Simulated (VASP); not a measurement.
Wanted: the native input for a VASP 6.6.1 run.

| Property | Result |
| --- | --- |
| Task | single point |
| Functional | PBE |
| Potentials or basis | VASP PAW PBE potentials, release 64 (Mg, Se) |
| Cutoff | 600 eV |
| k mesh | 4 × 4 × 4 |
| Occupations | gaussian, width 0.01 eV |
| Spin | non-collinear spin, zero start, spin-orbit coupling |
| Starting moments | [[0.0, 0.0, 0.0], [0.0, 0.0, 0.0]] μB |
| Dipole correction | no |
| Further INCAR settings | ALGO = Normal; EDIFF = 1e-06; NBANDS = 20 |

The structure of MgSe lies in POSCAR:

```
MgSe
1.0
    0.0000000000      2.9735414851      2.9735414851
    2.9735414851      0.0000000000      2.9735414851
    2.9735414851      2.9735414851      0.0000000000
Mg Se
1 1
Direct
    0.0000000000      0.0000000000      0.0000000000
    0.2500000000      0.2500000000      0.2500000000
```

These files were run (other wordings do the same):

INCAR

```
SYSTEM = MgSe
PREC = Accurate
ENCUT = 600
EDIFF = 1E-6
ISMEAR = 0
SIGMA = 0.01
LREAL = .False.
LASPH = .True.
NELM = 200
ALGO = Normal
ISIF = 2
LWAVE = .False.
LCHARG = .False.
MAGMOM = 0 0 0 0 0 0
LORBIT = 11
LSORBIT = .True.
GGA_COMPAT = .False.
LORBMOM = .True.
GGA = PE
NBANDS = 20
```

KPOINTS

```
Automatic mesh
0
Gamma
  4 4 4
  0 0 0
```

Potentials or basis: VASP PAW PBE potentials, release 64 (Mg, Se).

Run with:

```sh
$ cat potpaw_PBE.64/Mg/POTCAR potpaw_PBE.64/Se/POTCAR > POTCAR
$ mpirun -np 1 vasp_ncl > vasp.out
```

Results of the run:

```json
{"Pressure": "1.2 GPa", "Net moment": "0.00 μB per cell", "Valence electrons inside the program's atomic spheres": "Mg 0.34; Se 3.95"}
```

Caveat: the k points lie up to 0.46 Å⁻¹ apart.

Run time: 26 s on 1 thread of Intel(R) Xeon(R) 6975P-C (Granite Rapids), with other jobs on the host, peak memory 0.38 GiB.
